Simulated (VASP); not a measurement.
# As (Pm-3m) in VASP: further runs

The runs below take As through electric field gradients, with PBE.

Everything below comes from runs of VASP 6.6.1. Logs are shortened: lines on timing, memory, paths and dates and some standing lists are left out, and cuts for length are marked.

**1. The cell of the first run**

The structure is cubic, space group Pm-3m (No. 221). The conventional cell has a = 2.747 Å, b = 2.747 Å, c = 2.747 Å, α = 90.00°, β = 90.00°, γ = 90.00°. As (site symmetry m-3m) has 6 As at 2.75 Å within 3.6 Å.

**2. Electric field gradients, PBE (volume scaled by 1.02)**

File INCAR:

```
SYSTEM = As
PREC     = Accurate       ! precision mode
ENCUT    = 520            ! plane-wave cutoff, eV
EDIFF    = 1E-8           ! SCF threshold, eV
ISMEAR   = -1             ! smearing method
SIGMA    = 0.03           ! smearing width, eV
LREAL    = .False.        ! projectors in reciprocal space
LASPH    = .True.         ! aspherical terms in the spheres
NELM     = 80             ! most SCF steps
ALGO     = Normal         ! electronic algorithm
ISIF     = 2              ! what is computed and relaxed
LWAVE    = .False.        ! write WAVECAR
LCHARG   = .False.        ! write CHGCAR
GGA      = PE             ! functional
LEFG     = .True.       
NBANDS   = 8              ! bands
```

File KPOINTS:

```
regular mesh
0
Gamma
  13 13 13
  0 0 0
```

File POSCAR:

```
As
1.0
    2.7473769336      0.0000000000      0.0000000000
    0.0000000000      2.7473769336      0.0000000000
    0.0000000000      0.0000000000      2.7473769336
As
1
Direct
    0.0000000000      0.0000000000      0.0000000000
```

Potentials or basis: VASP PAW PBE potentials, release 64 (As).

Command:

```sh
$ cat potpaw_PBE.64/As/POTCAR > POTCAR
$ mpirun -np 1 vasp_std > vasp.out
```

OUTCAR:

```text
SYSTEM = As
   PREC = Accurate
   ENCUT = 520
   EDIFF = 1E-8
   ISMEAR = -1
   LREAL = .False.
   LASPH = .True.
   NELM = 80
   ISIF = 2
   GGA = PE

 ion  position               nearest neighbor table
   1  0.000  0.000  0.000-

  LATTYP: Found a simple cubic cell.
 ALAT       =     2.7473769336

  Lattice vectors:

 A1 = (   2.7473769336,   0.0000000000,   0.0000000000)
 A2 = (   0.0000000000,   2.7473769336,   0.0000000000)
 A3 = (   0.0000000000,   0.0000000000,   2.7473769336)

Analysis of symmetry for initial positions (statically):
=====================================================================
 Subroutine PRICEL returns:
 Original cell was already a primitive cell.

 Routine SETGRP: Setting up the symmetry group for a
 simple cubic supercell.

 Subroutine GETGRP returns: Found 48 space group operations
 (whereof 48 operations were pure point group operations)
 out of a pool of 48 trial point group operations.

The static configuration has the point symmetry O_h .

Analysis of symmetry for dynamics (positions and initial velocities):
=====================================================================
 Subroutine PRICEL returns:
 Original cell was already a primitive cell.

 Routine SETGRP: Setting up the symmetry group for a
 simple cubic supercell.

 Subroutine GETGRP returns: Found 48 space group operations
 (whereof 48 operations were pure point group operations)
 out of a pool of 48 trial point group operations.

The dynamic configuration has the point symmetry O_h .

 Subroutine INISYM returns: Found 48 space group operations
 (whereof 48 operations are pure point group operations),
 and found     1 'primitive' translations

----------------------------------------------------------------------------------------

                                     Primitive cell

  volume of cell :      20.7374

  direct lattice vectors                    reciprocal lattice vectors
     2.747376934  0.000000000  0.000000000     0.363983547  0.000000000  0.000000000
     0.000000000  2.747376934  0.000000000     0.000000000  0.363983547  0.000000000
     0.000000000  0.000000000  2.747376934     0.000000000  0.000000000  0.363983547

  length of vectors
     2.747376934  2.747376934  2.747376934     0.363983547  0.363983547  0.363983547

  position of ions in fractional coordinates (direct lattice)
     0.000000000  0.000000000  0.000000000

  ion indices of the primitive-cell ions
   primitive index   ion index
                 1           1

----------------------------------------------------------------------------------------

 KPOINTS: regular mesh

Automatic generation of k-mesh.
 Grid dimensions read from file:
 generate k-points for:   13   13   13

 Generating k-lattice:

  Cartesian coordinates                     Fractional coordinates (reciprocal lattice)
     0.027998734  0.000000000  0.000000000     0.076923077  0.000000000  0.000000000
     0.000000000  0.027998734  0.000000000     0.000000000  0.076923077  0.000000000
     0.000000000  0.000000000  0.027998734     0.000000000  0.000000000  0.076923077

  Length of vectors
     0.027998734  0.027998734  0.027998734

  Shift w.r.t. Gamma in fractional coordinates (k-lattice)
     0.000000000  0.000000000  0.000000000

 Subroutine IBZKPT returns following result:
 ===========================================

 Found     84 irreducible k-points:

 Following reciprocal coordinates:
            Coordinates               Weight
  0.000000  0.000000  0.000000      1.000000
  0.076923  0.000000  0.000000      6.000000
  0.153846  0.000000  0.000000      6.000000
  0.230769  0.000000  0.000000      6.000000
  0.307692  0.000000  0.000000      6.000000
  0.384615  0.000000  0.000000      6.000000
[... 16 lines left out ...]
  0.307692  0.307692  0.000000     12.000000
  0.384615  0.307692  0.000000     24.000000
 [... further k-points ...]
   k-points           NKPTS =     84   k-points in BZ     NKDIM =     84   number of bands    NBANDS=      8
   number of dos      NEDOS =    301   number of ions     NIONS =      1
   total plane-waves  NPLWV =   8000
   dimension x,y,z NGX =    20 NGY =   20 NGZ =   20
   dimension x,y,z NGXF=    40 NGYF=   40 NGZF=   40
   ions per type =               1
   NGX,Y,Z   is equivalent  to a cutoff of  12.10, 12.10, 12.10 a.u.
   NGXF,Y,Z  is equivalent  to a cutoff of  24.20, 24.20, 24.20 a.u.
 SYSTEM =  As
   PREC   = accura    normal or accurate (medium, high low for compatibility)
   ISTART =      0    job   : 0-new  1-cont  2-samecut
   ICHARG =      2    charge: 1-file 2-atom 10-const
   ISPIN  =      1    spin polarized calculation?
   LNONCOLLINEAR =      F non collinear calculations
   LSORBIT =      F    spin-orbit coupling
   LASPH  =      T    aspherical Exc in radial PAW
   ENCUT  =  520.0 eV  38.22 Ry    6.18 a.u.   5.11  5.11  5.11*2*pi/ulx,y,z
   NELM   =     80;   NELMIN=  2; NELMDL= -5     # of ELM steps
   EDIFF  = 0.1E-07   stopping-criterion for ELM
   LREAL  =      F    real-space projection
   EDIFFG = 0.1E-06   stopping-criterion for IOM
   NSW    =      0    number of steps for IOM
   IBRION =     -1    ionic relax: 0-MD 1-quasi-New 2-CG
   NFREE  =      0    steps in history (QN), initial steepest desc. (CG)
   ISIF   =      2    stress and relaxation
   ISYM   =      2    0-nonsym 1-usesym 2-fastsym
   POTIM  = 0.5000    time-step for ionic-motion
   TEBEG  =    0.0;   TEEND  =   0.0 temperature during run
   PSTRESS=    0.0 pullay stress
   NELECT =       5.0000    total number of electrons
   NUPDOWN=      -1.0000    fix difference up-down
   EMIN   =  10.00;   EMAX   =-10.00  energy-range for DOS
   EFERMI =   0.00;   METHOD = LEGACY
   ISMEAR =    -1;   SIGMA  =   0.03  broadening in eV -4-tet -1-fermi 0-gaus
   EFERMI_NEDOS =   21; number of points for ismear=-14 and -15
   IALGO  =     38    algorithm
   IMIX   =      4    mixing-type and parameters
     AMIX     =   0.40;   BMIX     =  1.00
     AMIX_MAG =   1.60;   BMIX_MAG =  1.00
  volume/ion in A,a.u.               =      20.74       139.94
  Fermi-wavevector in a.u.,A,eV,Ry     =   1.018935  1.925508 14.125964  1.038229
  Thomas-Fermi vector in A             =   2.152421
   LORBIT       =      0    0 simple, 1 ext, 2 COOP (PROOUT), +10 PAW based schemes
   GGA     = PE    functional components
   LHFCALC =     F    Hartree Fock is set to
   AEXX    =    0.0000 exact exchange contribution
   IVDW    =     0    specifies the selected vdW correction
   LEPSILON=     F    determine dielectric tensor
   LRPA    =     F    only Hartree local field effects (RPA)
 non-spin polarized calculation
  energy-cutoff  :      520.00
  volume of cell :       20.74
 maximum number of plane-waves:       587
   NGX = 11   NGY = 11   NGZ = 11

 number of electron       5.0000000 magnetization

 Free energy of the ion-electron system (eV)
  ---------------------------------------------------
  ext. energy  EPLUGINS =         0.00000000
  ---------------------------------------------------
  free energy    TOTEN  =        -4.57263255 eV

  energy without entropy =       -4.57172698  energy(sigma->0) =       -4.57217976

 E-fermi :   5.4954     XC(G=0): -10.2263

 val. band max:        5.4567362600   @ k =   0.3077   0.2308   0.1538
 cond. band min:       5.5892917715   @ k =   0.3077   0.2308   0.2308
 fundamental gap:      0.1325555114
 Fermi energy:         5.4953784170

 k-point     1 :       0.0000    0.0000    0.0000
  band No.  band energies     occupation
      1      -9.1619      2.00000
      2       9.3654      0.00000
      3       9.3654      0.00000
      4       9.3654      0.00000
      5      13.8501      0.00000
      6      13.8501      0.00000
      7      15.5322      0.00000
      8      29.6977      0.00000

 k-point     2 :       0.0769    0.0000    0.0000
  band No.  band energies     occupation
      1      -9.0579      2.00000
      2       8.0836      0.00000
      3       9.4559      0.00000
      4       9.4559      0.00000
      5      13.9445      0.00000
      6      14.6881      0.00000
      7      16.2591      0.00000
      8      28.0847      0.00000
[... 221 lines left out ...]
 k-point    23 :       0.3077    0.3077    0.0000
  band No.  band energies     occupation
      1      -6.0224      2.00000
      2       2.8532      2.00000
      3       3.3236      2.00000
      4      11.8689      0.00000
      5      13.0434      0.00000
      6      17.7844      0.00000
      7      23.1363      0.00000
      8      23.7791      0.00000

 k-point    24 :       0.3846    0.3077    0.0000
  band No.  band energies     occupation
      1      -5.2920      2.00000
      2       1.4325      2.00000
      3       3.7249      2.00000
      4      11.5833      0.00000
      5      12.3438      0.00000
      6      18.5889      0.00000
      7      22.1223      0.00000
      8      23.3858      0.00000

 [... further k-points ...]

------------------------ aborting loop because EDIFF is reached ----------------------------------------

  FORCE on cell =-STRESS in cart. coord.  units (eV):
  Direction    XX          YY          ZZ          XY          YZ          ZX
  --------------------------------------------------------------------------------------
  -------------------------------------------------------------------------------------
  Total       -0.1790262     -0.1790262     -0.1790262     -0.0000000     -0.0000000      0.0000000
  in kB      -13.8315972    -13.8315972    -13.8315972     -0.0000000     -0.0000000      0.0000000
  external PRESSURE =     -13.8315972 kB  Pullay stress =       0.0000000 kB

 VOLUME and BASIS-vectors are now :
 -----------------------------------------------------------------------------
  energy-cutoff  :      520.00
  volume of cell :       20.74
      direct lattice vectors                 reciprocal lattice vectors
     2.747376934  0.000000000  0.000000000     0.363983547  0.000000000  0.000000000
     0.000000000  2.747376934  0.000000000     0.000000000  0.363983547  0.000000000
     0.000000000  0.000000000  2.747376934     0.000000000  0.000000000  0.363983547

 POSITION                                       TOTAL-FORCE (eV/Angst)
 -----------------------------------------------------------------------------------
      0.00000      0.00000      0.00000         0.000000      0.000000      0.000000
 -----------------------------------------------------------------------------------
    total drift:                               -0.000000     -0.000000      0.000000

  FREE ENERGIE OF THE ION-ELECTRON SYSTEM (eV)
  ---------------------------------------------------
  free  energy   TOTEN  =        -4.5726325513 eV

  energy  without entropy=       -4.5717269774  energy(sigma->0) =       -4.57217976

 Electric field gradients (V/A^2)
---------------------------------------------------------------------
 ion       V_xx      V_yy      V_zz      V_xy      V_xz      V_yz
---------------------------------------------------------------------
   1      -0.000     0.000     0.000     0.000     0.000     0.000
---------------------------------------------------------------------

 Electric field gradients after diagonalization (V/A^2)
 (convention: |V_zz| > |V_xx| > |V_yy|)
----------------------------------------------------------------------
 ion       V_xx      V_yy      V_zz     asymmetry (V_yy - V_xx)/ V_zz
----------------------------------------------------------------------
   1      -0.000     0.000     0.000       0.116
----------------------------------------------------------------------

           NMR quadrupolar parameters

 Cq : quadrupolar parameter    Cq=e*Q*V_zz/h
 eta: asymmetry parameters     (V_yy - V_xx)/ V_zz
 Q  : nuclear electric quadrupole moment in mb (millibarn)
----------------------------------------------------------------------
 ion       Cq(MHz)       eta       Q (mb)
----------------------------------------------------------------------
   1       0.000       0.116       1.000
----------------------------------------------------------------------
```

It took 8.4 s on 1 thread of AMD EPYC 7R43 (Zen 3), shared host; peak memory 0.09 GiB.

Results:

```
Free energy : -4.5726 eV
Pressure    : -1.4 GPa
```

Caveat: without QUAD_EFG the Cq values of the log hold for a quadrupole moment of 1 mb, not for the nuclei.

(Part 1 of 2 ends here.)
